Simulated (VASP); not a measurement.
A run of VASP 6.6.1:

The input INCAR:

```
SYSTEM = ScInTeSe
PREC = Accurate
ENCUT = 520
EDIFF = 1E-6
ISMEAR = 0
SIGMA = 0.15
LREAL = .FALSE.
LASPH = .TRUE.
NELM = 60
ALGO = Normal
ISIF = 2
LWAVE = .FALSE.
LCHARG = .TRUE.
GGA = PE
LELF = .TRUE.
LVHAR = .TRUE.
NBANDS = 26
```

Contents of KPOINTS:

```
Automatic mesh
0
G
  3 4 4
  0 0 0
```

File POSCAR:

```
ScInTeSe
1.0
    3.7542506880      0.0000000000      0.0000000000
    0.0000000000      2.0193311649      7.4067308815
    0.0000000000     -2.0193311649      7.4067308815
Sc In Te Se
1 1 1 1
Direct
    0.0000000000      0.5723300778      0.5723300778
    0.0000000000      0.8309306700      0.8309306700
    0.5000000000      0.1539802125      0.1539802125
    0.5000000000      0.4427580897      0.4427580897
```

Potentials or basis: VASP PAW PBE potentials, release 64 (Sc_sv, In_d, Te, Se).

Launch:

```bash
$ cat potpaw_PBE.64/Sc_sv/POTCAR potpaw_PBE.64/In_d/POTCAR potpaw_PBE.64/Te/POTCAR potpaw_PBE.64/Se/POTCAR > POTCAR
$ mpirun -np 1 vasp_std > vasp.out
```

Hardware: 1 thread of Intel(R) Xeon(R) Processor (Emerald Rapids), on a shared host.

How long does it take, and how much memory?

Run time: 80 s on 1 thread of Intel(R) Xeon(R) Processor (Emerald Rapids) (shared host), peak memory 0.33 GiB. Counts: scf iterations 14, k points 14.
